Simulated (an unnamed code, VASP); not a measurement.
**Si2C3: VASP beside the unnamed code**

```
CELL_PARAMETERS angstrom
2.76626 0.00000 0.00000
-1.38313 2.39565 0.00000
0.00000 0.00000 13.95936
ATOMIC_POSITIONS crystal
Si 0.66667 0.33333 0.81733
Si 0.66667 0.33333 0.00000
Si 0.66667 0.33333 0.18267
Si 0.33333 0.66667 0.50000
C 0.66667 0.33333 0.32297
C 0.66667 0.33333 0.67703
C 0.33333 0.66667 0.64433
C 0.33333 0.66667 0.87640
C 0.33333 0.66667 0.12360
C 0.33333 0.66667 0.35567
```

Alike in both runs: functional PBE; k mesh 6 × 6 × 2; occupations gaussian, width 0.1 eV; no spin polarisation.

The unnamed code relaxed the structure, and its values are those at the end. VASP's run is a single point on that final structure, the one shown.

```csv
,VASP,unnamed code
version,VASP 6.6.1,unnamed code
potentials or method,"VASP PAW PBE potentials, release 64 (Si, C)","scalar-relativistic, plane waves, PAW"
plane-wave cutoff (eV),520,420
valence electrons in the cell,40,40
```

|  | VASP | unnamed code | unnamed code less VASP |
| --- | --- | --- | --- |
| gap on the k mesh at the Fermi level (eV) | none | none | - |
| pressure (GPa) | 0.0 | 0.0 | -0.01 |
| rms of the force components (eV/Å) | 0.010 | 0.002 | -0.0071 |

A gap of «none» marks a metal or a gap that the smearing closes.

The k mesh is coarse, so the values compare programs but aren't converged.

Run times:

|  | VASP | unnamed code |
| --- | --- | --- |
| wall time | not given | 39 s |
| run on | 1 core | 1 thread |
| processor | Intel Xeon Platinum 8375C (Ice Lake) | Intel Xeon at 2.7 GHz |
| launch command | `mpirun -np 1 vasp_std > vasp.out` | `dft run input.yaml --threads 1 --pin off --max-ram 2560MiB --backend cpu --events-out ev --progress --plain --runs-dir out` |

Each time is that of a single run on a host shared with other jobs, which can slow it. The unnamed code's time covers its whole relaxation, of 7 steps. The unnamed code was a development build. These times show the scale of the cost.
